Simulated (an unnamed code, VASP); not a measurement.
**Mo6CO in VASP and in the unnamed code**

The input INCAR:

```
ALGO = Normal ; DIPOL = 0.5 0.5 0.324
EDIFF = 1E-7 ; ENCUT = 520
GGA = PE ; IDIPOL = 3
ISIF = 2 ; ISMEAR = 0
LASPH = True ; LCHARG = False
LDIPOL = True ; LREAL = False
LWAVE = False ; NBANDS = 57
NELM = 100 ; PREC = Accurate
SIGMA = 0.1
```

Contents of KPOINTS:

```
k-points
0
Gamma
  6 6 1
```

The input POSCAR:

```
Mo6CO
1.0
    4.4695355114      0.0000000000      0.0000000000
   -2.2347677557      3.8707312960      0.0000000000
    0.0000000000      0.0000000000     22.2594351375
Mo C O
6 1 1
Direct
    0.6666666667      0.3333333333      0.1796990793
    0.3333333333      0.6666666667      0.2206857490
    0.0000000000      0.0000000000      0.2616724188
    0.6666666667      0.3333333333      0.2990140341
    0.3333333333      0.6666666667      0.3355214634
    0.0000000000      0.0000000000      0.3710532224
    0.1666666667      0.3333333333      0.4438313496
    0.2726213046      0.5452426092      0.4806806164
```

Input for the unnamed code:

```yaml
crystal:
  lattice:
    - [4.4695355114, 0.0, 0.0]
    - [-2.2347677557, 3.870731296, 0.0]
    - [0.0, 0.0, 22.2594351375]
  atoms:
    - { symbol: Mo, position: [0.6666666667, 0.3333333333, 0.1796990793] }
    - { symbol: Mo, position: [0.3333333333, 0.6666666667, 0.220685749] }
    - { symbol: Mo, position: [0.0, 0.0, 0.2616724188] }
    - { symbol: Mo, position: [0.6666666667, 0.3333333333, 0.2990140341] }
    - { symbol: Mo, position: [0.3333333333, 0.6666666667, 0.3355214634] }
    - { symbol: Mo, position: [0.0, 0.0, 0.3710532224] }
    - { symbol: C, position: [0.1666666667, 0.3333333333, 0.4438313496] }
    - { symbol: O, position: [0.2726213046, 0.5452426092, 0.4806806164] }
basis:
  ecutwfc: 420
kpoints:
  mp_grid: { grid: [6, 6, 1] }
hamiltonian:
  xc: pbe
scf:
  occupations: { method: gaussian, width: 0.1 }
output:
  forces: true
  eigenvalues: true
efield:
  axis: 3
  dipole_correction: true
  ramp_width: 0.04
```

Alike in both runs: task single point; functional PBE; k mesh 6 × 6 × 1; occupations gaussian, width 0.1 eV; no spin polarisation.

|  | VASP | unnamed code |
| --- | --- | --- |
| version | VASP 6.6.1 | unnamed code |
| potentials or method | VASP PAW PBE potentials, release 64 (Mo_sv, C, O) | scalar-relativistic, plane waves, PAW |
| plane-wave cutoff (eV) | 520 | 420 |
| valence electrons in the cell | 94 | 94 |

```tsv
	VASP	unnamed code	unnamed code less VASP
gap on the k mesh at the Fermi level (eV)	none	none	-
rms of the force components (eV/Å)	0.869	0.790	-0.0789
```

Atom by atom the forces differ by 0.229 eV/Å (rms over components). A gap of «none» marks a metal or a gap that the smearing closes.

Noted on VASP's run: the standard files for N, O and F lose accuracy on very short bonds.

Run times:

|  | VASP | unnamed code |
| --- | --- | --- |
| wall time | not given | 4 s |
| run on | 1 core | 2 threads |
| processor | AMD EPYC 9R45 (Zen 5) | AMD EPYC 9R45 (Zen 5) |
| launch command | `mpirun -np 1 vasp_std > vasp.out` | `dft run input.yaml --threads 2 --pin off --max-ram 6144MiB --backend cpu --events-out ev --progress --plain --runs-dir out` |

Each run was timed once on a shared host, so it is rough. A time includes anything else that the run computed. The unnamed code was a development build.
